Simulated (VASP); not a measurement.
# In2C in VASP: further runs

Runs on In2C. Level: PBE. Tasks: single point.

Everything below comes from runs of VASP 6.6.1. Logs are shortened: lines on timing, memory, paths and dates and some standing lists are left out, and cuts for length are marked.

## Step 1: The cell of the first run

Symmetry: P-3m1, No. 164, trigonal system. The conventional cell has a = 3.564 Å, b = 3.564 Å, c = 5.011 Å, α = 90.00°, β = 90.00°, γ = 120.00°. Within 3.3 Å of In (site symmetry 3m) lie 3 C at 2.40 Å and 6 In at 3.22 to 3.26 Å. Within 3.2 Å of C (site symmetry -3m) lie 6 In at 2.40 Å.

## Step 2: Single point, PBE

INCAR reads:

```
SYSTEM = In2C
PREC     = Accurate       ! precision mode
ENCUT    = 520            ! plane-wave cutoff, eV
EDIFF    = 1E-6           ! SCF threshold, eV
ISMEAR   = 0              ! smearing method
SIGMA    = 0.2            ! smearing width, eV
LREAL    = .FALSE.        ! projectors in reciprocal space
LASPH    = .TRUE.         ! aspherical terms in the spheres
NELM     = 100            ! most SCF steps
ALGO     = Normal         ! electronic algorithm
ISIF     = 2              ! what is computed and relaxed
LWAVE    = .FALSE.        ! write WAVECAR
LCHARG   = .FALSE.        ! write CHGCAR
GGA      = PE             ! functional
NBANDS   = 39             ! bands
```

KPOINTS reads:

```
regular mesh
0
G
  6 4 4
  0 0 0
```

POSCAR reads:

```
In2C
1.0
   -3.5636319724      0.0000000000      0.0000000000
    0.0000000000      0.0000000000     -5.0114657100
    0.0000000000     -6.1723916356      0.0000000000
In C
4 2
Direct
    1.0000000000      0.2471910524      0.6666666667
    0.5000000000      0.2471910524      0.1666666667
    0.5000000000      0.7528089476      0.8333333333
    1.0000000000      0.7528089476      0.3333333333
    0.0000000000      0.0000000000      0.0000000000
    0.5000000000      1.0000000000      0.5000000000
```

Potentials or basis: VASP PAW PBE potentials, release 64 (In_d, C).

The run is started by

```bash
$ cat potpaw_PBE.64/In_d/POTCAR potpaw_PBE.64/C/POTCAR > POTCAR
$ mpirun -np 1 vasp_std > vasp.out
```

OUTCAR:

```text
SYSTEM = In2C
   PREC = Accurate
   ENCUT = 520
   EDIFF = 1E-6
   ISMEAR = 0
   LREAL = .FALSE.
   LASPH = .TRUE.
   NELM = 100
   ISIF = 2
   GGA = PE

 ion  position               nearest neighbor table
   1  0.000  0.247  0.667-   5 2.40   6 2.40   6 2.40   3 3.22   3 3.22   4 3.22   3 3.26   3 3.26
                             4 3.26   2 3.56   2 3.56   2 3.56   2 3.56
   2  0.500  0.247  0.167-   6 2.40   5 2.40   5 2.40   4 3.22   4 3.22   3 3.22   4 3.26   4 3.26
                             3 3.26   1 3.56   1 3.56   1 3.56   1 3.56
   3  0.500  0.753  0.833-   6 2.40   5 2.40   5 2.40   1 3.22   1 3.22   2 3.22   1 3.26   1 3.26
                             2 3.26   4 3.56   4 3.56   4 3.56   4 3.56
   4  0.000  0.753  0.333-   5 2.40   6 2.40   6 2.40   2 3.22   2 3.22   1 3.22   2 3.26   2 3.26
                             1 3.26   3 3.56   3 3.56   3 3.56   3 3.56
   5  0.000  0.000  0.000-   1 2.40   4 2.40   3 2.40   2 2.40   2 2.40   3 2.40
   6  0.500  0.000  0.500-   2 2.40   3 2.40   1 2.40   4 2.40   1 2.40   4 2.40

  LATTYP: Found a simple orthorhombic cell.
 ALAT       =     3.5636319724
 B/A-ratio  =     1.4062803760
 C/A-ratio  =     1.7320508075

  Lattice vectors:

 A1 = (  -3.5636319724,   0.0000000000,   0.0000000000)
 A2 = (   0.0000000000,   0.0000000000,  -5.0114657100)
 A3 = (   0.0000000000,  -6.1723916356,   0.0000000000)

Analysis of symmetry for initial positions (statically):
=====================================================================
 Subroutine PRICEL returns following result:

  LATTYP: Found a hexagonal cell.
 ALAT       =     3.5636319724
 C/A-ratio  =     1.4062803760

  Lattice vectors:

 A1 = (  -1.7818159862,  -3.0861958178,   0.0000000000)
 A2 = (  -1.7818159862,   3.0861958178,   0.0000000000)
 A3 = (   0.0000000000,   0.0000000000,  -5.0114657100)

   2 primitive cells build up your supercell.

 Routine SETGRP: Setting up the symmetry group for a
 simple orthorhombic supercell.

 Subroutine GETGRP returns: Found  4 space group operations
 (whereof  4 operations were pure point group operations)
 out of a pool of  8 trial point group operations.

The static configuration has the point symmetry C_2h.

Analysis of symmetry for dynamics (positions and initial velocities):
=====================================================================
 Subroutine PRICEL returns following result:

  LATTYP: Found a hexagonal cell.
 ALAT       =     3.5636319724
 C/A-ratio  =     1.4062803760

  Lattice vectors:

 A1 = (  -1.7818159862,  -3.0861958178,   0.0000000000)
 A2 = (  -1.7818159862,   3.0861958178,   0.0000000000)
 A3 = (   0.0000000000,   0.0000000000,  -5.0114657100)

   2 primitive cells build up your supercell.

 Routine SETGRP: Setting up the symmetry group for a
 simple orthorhombic supercell.

 Subroutine GETGRP returns: Found  4 space group operations
 (whereof  4 operations were pure point group operations)
 out of a pool of  8 trial point group operations.

The dynamic configuration has the point symmetry C_2h.

 Subroutine INISYM returns: Found  4 space group operations
 (whereof  4 operations are pure point group operations),
 and found     2 'primitive' translations

----------------------------------------------------------------------------------------

                                     Primitive cell

  volume of cell :      55.1164

  direct lattice vectors                    reciprocal lattice vectors
    -1.781815986 -3.086195818  0.000000000    -0.280612591 -0.162011755  0.000000000
    -1.781815986  3.086195818  0.000000000    -0.280612591  0.162011755  0.000000000
     0.000000000  0.000000000 -5.011465710     0.000000000  0.000000000 -0.199542421

  length of vectors
     3.563631972  3.563631972  5.011465710     0.324023510  0.324023510  0.199542421

  position of ions in fractional coordinates (direct lattice)
     0.666666667  0.333333333  0.247191052
     0.333333333  0.666666667  0.752808948
     0.000000000  0.000000000  0.000000000

  ion indices of the primitive-cell ions
   primitive index   ion index
                 1           1
                 2           4
                 3           5

----------------------------------------------------------------------------------------

 KPOINTS: regular mesh

Automatic generation of k-mesh.
 Grid dimensions read from file:
 generate k-points for:    6    4    4

 Generating k-lattice:

  Cartesian coordinates                     Fractional coordinates (reciprocal lattice)
    -0.046768765  0.000000000  0.000000000     0.166666667  0.000000000  0.000000000
     0.000000000  0.000000000 -0.049885605     0.000000000  0.250000000  0.000000000
     0.000000000 -0.040502939  0.000000000     0.000000000  0.000000000  0.250000000

  Length of vectors
     0.046768765  0.049885605  0.040502939

  Shift w.r.t. Gamma in fractional coordinates (k-lattice)
     0.000000000  0.000000000  0.000000000

 Subroutine IBZKPT returns following result:
 ===========================================

 Found     40 irreducible k-points:

 Following reciprocal coordinates:
            Coordinates               Weight
  0.000000  0.000000  0.000000      1.000000
  0.166667  0.000000  0.000000      2.000000
  0.333333  0.000000  0.000000      2.000000
  0.500000  0.000000  0.000000      1.000000
  0.000000  0.250000  0.000000      2.000000
  0.166667  0.250000  0.000000      4.000000
[... 16 lines left out ...]
  0.500000  0.250000  0.250000      2.000000
  0.500000  0.250000 -0.250000      2.000000
 [... further k-points ...]
   k-points           NKPTS =     40   k-points in BZ     NKDIM =     40   number of bands    NBANDS=     39
   number of dos      NEDOS =    301   number of ions     NIONS =      6
   total plane-waves  NPLWV =  53760
   dimension x,y,z NGX =    28 NGY =   40 NGZ =   48
   dimension x,y,z NGXF=    56 NGYF=   80 NGZF=   96
   ions per type =               4   2
   NGX,Y,Z   is equivalent  to a cutoff of  13.06, 13.27, 12.93 a.u.
   NGXF,Y,Z  is equivalent  to a cutoff of  26.12, 26.54, 25.86 a.u.
 SYSTEM =  In2C
   PREC   = accura    normal or accurate (medium, high low for compatibility)
   ISTART =      0    job   : 0-new  1-cont  2-samecut
   ICHARG =      2    charge: 1-file 2-atom 10-const
   ISPIN  =      1    spin polarized calculation?
   LNONCOLLINEAR =      F non collinear calculations
   LSORBIT =      F    spin-orbit coupling
   LASPH  =      T    aspherical Exc in radial PAW
   ENCUT  =  520.0 eV  38.22 Ry    6.18 a.u.   6.63  9.32 11.48*2*pi/ulx,y,z
   NELM   =    100;   NELMIN=  2; NELMDL= -5     # of ELM steps
   EDIFF  = 0.1E-05   stopping-criterion for ELM
   LREAL  =      F    real-space projection
   EDIFFG = 0.1E-04   stopping-criterion for IOM
   NSW    =      0    number of steps for IOM
   IBRION =     -1    ionic relax: 0-MD 1-quasi-New 2-CG
   NFREE  =      0    steps in history (QN), initial steepest desc. (CG)
   ISIF   =      2    stress and relaxation
   ISYM   =      2    0-nonsym 1-usesym 2-fastsym
   POTIM  = 0.5000    time-step for ionic-motion
   TEBEG  =    0.0;   TEEND  =   0.0 temperature during run
   PSTRESS=    0.0 pullay stress
   NELECT =      60.0000    total number of electrons
   NUPDOWN=      -1.0000    fix difference up-down
   EMIN   =  10.00;   EMAX   =-10.00  energy-range for DOS
   EFERMI =   0.00;   METHOD = LEGACY
   ISMEAR =     0;   SIGMA  =   0.20  broadening in eV -4-tet -1-fermi 0-gaus
   EFERMI_NEDOS =   21; number of points for ismear=-14 and -15
   IALGO  =     38    algorithm
   IMIX   =      4    mixing-type and parameters
     AMIX     =   0.40;   BMIX     =  1.00
     AMIX_MAG =   1.60;   BMIX_MAG =  1.00
  volume/ion in A,a.u.               =      18.37       123.98
  Fermi-wavevector in a.u.,A,eV,Ry     =   1.336662  2.525925 24.309052  1.786665
  Thomas-Fermi vector in A             =   2.465271
   LORBIT       =      0    0 simple, 1 ext, 2 COOP (PROOUT), +10 PAW based schemes
   GGA     = PE    functional components
   LHFCALC =     F    Hartree Fock is set to
   AEXX    =    0.0000 exact exchange contribution
   IVDW    =     0    specifies the selected vdW correction
   LEPSILON=     F    determine dielectric tensor
   LRPA    =     F    only Hartree local field effects (RPA)
 non-spin polarized calculation
 Gauss-broadening in eV      SIGMA  =   0.20
  energy-cutoff  :      520.00
  volume of cell :      110.23
 maximum number of plane-waves:      3004
 NGX is ok and might be reduce to    28
   NGX = 13   NGY = 19   NGZ = 23

 number of electron      59.9999973 magnetization

 Free energy of the ion-electron system (eV)
  ---------------------------------------------------
  ext. energy  EPLUGINS =         0.00000000
  ---------------------------------------------------
  free energy    TOTEN  =       -23.44748519 eV

  energy without entropy =      -23.41912540  energy(sigma->0) =      -23.43330529

 E-fermi :   7.9716     XC(G=0): -10.8278

 val. band max:        7.9279155903   @ k =   0.0000   0.0000   0.0000
 cond. band min:       8.0178301259   @ k =   0.1667   0.0000   0.0000
 fundamental gap:      0.0899145356
 Fermi energy:         7.9715672429

 k-point     1 :       0.0000    0.0000    0.0000
  band No.  band energies     occupation
      1      -6.9054      2.00000
      2      -6.6216      2.00000
      3      -6.5991      2.00000
      4      -6.5711      2.00000
      5      -6.4768      2.00000
      6      -6.4764      2.00000
[... 31 lines left out ...]
     38      14.6982      0.00000
     39      15.1159      0.00000

 k-point     2 :       0.1667    0.0000    0.0000
  band No.  band energies     occupation
      1      -6.9298      2.00000
      2      -6.5861      2.00000
      3      -6.5799      2.00000
      4      -6.5499      2.00000
      5      -6.5353      2.00000
      6      -6.5072      2.00000
[... 31 lines left out ...]
     38      13.5275      0.00000
     39      13.9935      0.00000

 k-point     3 :       0.3333    0.0000    0.0000
  band No.  band energies     occupation
      1      -6.9574      2.00000
      2      -6.7636      2.00000
      3      -6.5379      2.00000
      4      -6.5269      2.00000
      5      -6.5111      2.00000
      6      -6.4624      2.00000
[... 31 lines left out ...]
     38      13.7110      0.00000
     39      14.3541      0.00000

 k-point     4 :       0.5000    0.0000    0.0000
  band No.  band energies     occupation
      1      -6.9097      2.00000
      2      -6.9097      2.00000
      3      -6.5178      2.00000
      4      -6.5178      2.00000
      5      -6.5153      2.00000
      6      -6.5153      2.00000
[... 31 lines left out ...]
     38      12.0207      0.00000
     39      14.6528      0.00000
[... 754 lines left out ...]
     38      13.7726      0.00000
     39      15.1469      0.00000

 k-point    23 :       0.5000    0.2500    0.2500
  band No.  band energies     occupation
      1      -6.8928      2.00000
      2      -6.8928      2.00000
      3      -6.5617      2.00000
      4      -6.5617      2.00000
      5      -6.5421      2.00000
      6      -6.5421      2.00000
[... 31 lines left out ...]
     38      12.9640      0.00000
     39      15.7853      0.00000

 k-point    24 :       0.5000    0.2500   -0.2500
  band No.  band energies     occupation
      1      -6.8691      2.00000
      2      -6.8691      2.00000
      3      -6.5703      2.00000
      4      -6.5703      2.00000
      5      -6.5594      2.00000
      6      -6.5594      2.00000
[... 31 lines left out ...]
     38      12.9372      0.00000
     39      15.5479      0.00000

 [... further k-points ...]
[... 5 lines left out ...]
  --------------------------------------------------------------------------------------
  -------------------------------------------------------------------------------------
  Total       -0.3401282      0.0498312     -0.0673044      0.0000000      0.0587524      0.0000000
  in kB       -4.9435866      0.7242700     -0.9782351      0.0000000      0.8539363      0.0000000
  external PRESSURE =      -1.7325172 kB  Pullay stress =       0.0000000 kB

 VOLUME and BASIS-vectors are now :
 -----------------------------------------------------------------------------
  energy-cutoff  :      520.00
  volume of cell :      110.23
      direct lattice vectors                 reciprocal lattice vectors
    -3.563631972  0.000000000  0.000000000    -0.280612591  0.000000000  0.000000000
     0.000000000  0.000000000 -5.011465710     0.000000000  0.000000000 -0.199542421
     0.000000000 -6.172391636  0.000000000     0.000000000 -0.162011755  0.000000000

 POSITION                                       TOTAL-FORCE (eV/Angst)
 -----------------------------------------------------------------------------------
      0.00000     -4.11493     -1.23879        -0.000000     -0.005397     -0.003253
     -1.78182     -1.02873     -1.23879        -0.000000     -0.005397     -0.003253
     -1.78182     -5.14366     -3.77268         0.000000      0.005397      0.003253
      0.00000     -2.05746     -3.77268        -0.000000      0.005397      0.003253
      0.00000      0.00000      0.00000        -0.000000      0.000000      0.000000
     -1.78182     -3.08620      0.00000        -0.000000     -0.000000     -0.000000
 -----------------------------------------------------------------------------------
    total drift:                               -0.000000     -0.000000     -0.000000

  FREE ENERGIE OF THE ION-ELECTRON SYSTEM (eV)
  ---------------------------------------------------
  free  energy   TOTEN  =       -23.4474851892 eV

  energy  without entropy=      -23.4191254002  energy(sigma->0) =      -23.43330529
```

Wall time 89 s (1 thread of Intel Xeon 6975P-C (Granite Rapids), shared host); peak memory 0.28 GiB.

Results:

* Free energy: -23.4475 eV
* Pressure: -0.2 GPa
* Largest force: 0.006 eV/Å
* Band gap on the k mesh: zero (bands 30 and 31 overlap by 1.42 eV)

Forces on the atoms (eV/Å):
```
In   0.000 -0.005 -0.003
In   0.000 -0.005 -0.003
In   0.000  0.005  0.003
In   0.000  0.005  0.003
C    0.000  0.000  0.000
C    0.000  0.000  0.000
```

Stress tensor (GPa, compression positive):
```
-0.49  0.00  0.00
 0.00  0.07  0.09
 0.00  0.09 -0.10
```

Levels at points of the mesh, in eV from the Fermi level:
```tsv
k point	band 28	band 29	band 30	band 31	band 32	band 33
(0.00, 0.00, 0.00)	-1.30	-0.74	-0.05	-0.04	1.14	2.61
(0.50, 0.00, 0.00)	-2.38	-1.29	-1.29	1.50	1.50	2.93
(0.00, 0.50, 0.00)	-0.08	-0.08	0.31	0.33	2.07	2.16
(0.50, 0.50, 0.00)	-3.42	-1.22	-1.22	-0.47	-0.47	4.30
(0.00, 0.00, 0.50)	-2.65	-0.97	-0.97	1.99	1.99	4.11
(0.50, 0.00, 0.50)	-1.71	-1.30	-1.30	-0.74	-0.74	1.14
(0.00, 0.50, 0.50)	-0.77	0.09	0.09	1.85	1.85	3.19
(0.50, 0.50, 0.50)	-3.81	-1.35	-1.35	2.07	2.07	2.16
```

Caveat: spin-orbit coupling is left out, which moves the levels of the heavy elements.

(Continued in part 2 of 2.)

The gap in the log of VASP goes by the Fermi energy; the results here count the filled bands.